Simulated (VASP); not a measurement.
Wanted: the native input for a VASP 6.6.1 run.

* Task: single point
* Functional: PBE
* Potentials or basis: VASP PAW PBE potentials, release 64 (B)
* Cutoff: 420 eV
* k mesh: 10 × 9 × 3
* Occupations: fermi-dirac, width 0.1 eV
* Spin: no spin polarisation
* Dipole correction: no
* k mesh for the DOS: 15 × 14 × 5
* Occupations for the DOS: tetrahedron
* Further INCAR settings: ALGO = Normal; EDIFF = 1e-06

Crystal: B.

```
B
1.0
     0.96853    1.82852    0.01604
    -1.10729    1.90863   -0.03596
     0.16840   -0.03723    6.92957
B
4
Direct
  0.93822 0.03526 0.00685
  0.91897 0.05920 0.49782
  0.47703 0.34814 0.74670
  0.49407 0.70072 0.26614
```

These files were run (other wordings do the same):

POSCAR

```
B
1.0
    0.9685330000      1.8285200000      0.0160430000
   -1.1072870000      1.9086300000     -0.0359590000
    0.1684020000     -0.0372350000      6.9295660000
B
4
Direct
    0.9382170000      0.0352650000      0.0068490000
    0.9189710000      0.0591970000      0.4978210000
    0.4770260000      0.3481380000      0.7467000000
    0.4940690000      0.7007240000      0.2661350000
```

INCAR.step1

```
ALGO     = Normal         # electronic algorithm
EDIFF    = 1E-6           # SCF threshold, eV
ENCUT    = 420            # plane-wave cutoff, eV
GGA      = PE             # functional
GGA_COMPAT= F            
ISIF     = 2              # what is computed and relaxed
ISMEAR   = -1             # smearing method
LASPH    = T              # aspherical terms in the spheres
LCHARG   = T              # write CHGCAR
LORBIT   = 11             # projections on sites
LREAL    = F              # projectors in reciprocal space
LWAVE    = F              # write WAVECAR
NBANDS   = 14             # bands
NEDOS    = 2001           # points of the DOS
NELM     = 120            # most SCF steps
PREC     = Accurate       # precision mode
SIGMA    = 0.1            # smearing width, eV
```

KPOINTS.step1

```
k-points
0
Gamma
  10 9 3
```

INCAR.step2

```
ALGO     = Normal         # electronic algorithm
EDIFF    = 1E-6           # SCF threshold, eV
ENCUT    = 420            # plane-wave cutoff, eV
GGA      = PE             # functional
GGA_COMPAT= F            
ICHARG   = 11             # starting density
ISIF     = 2              # what is computed and relaxed
ISMEAR   = -5             # smearing method
LASPH    = T              # aspherical terms in the spheres
LCHARG   = F              # write CHGCAR
LORBIT   = 11             # projections on sites
LREAL    = F              # projectors in reciprocal space
LWAVE    = F              # write WAVECAR
NEDOS    = 2001           # points of the DOS
NELM     = 120            # most SCF steps
PREC     = Accurate       # precision mode
SIGMA    = 0.1            # smearing width, eV
```

KPOINTS.step2

```
k-points
0
Gamma
  15 14 5
```

Potentials or basis: VASP PAW PBE potentials, release 64 (B).

Command:

```sh
$ cat potpaw_PBE.64/B/POTCAR > POTCAR
$ cp INCAR.step1 INCAR
$ cp KPOINTS.step1 KPOINTS
$ mpirun -np 1 vasp_std > vasp.out
$ cp INCAR.step2 INCAR
$ cp KPOINTS.step2 KPOINTS
$ mpirun -np 1 vasp_std > vasp.out
```

It gave:

- Valence electrons inside the program's atomic spheres: B 1.63, 1.73, 1.68, 1.69

Run time: 58 s on 1 thread of Intel(R) Xeon(R) Processor (Emerald Rapids), with other jobs on the host, peak memory 0.2 GiB.
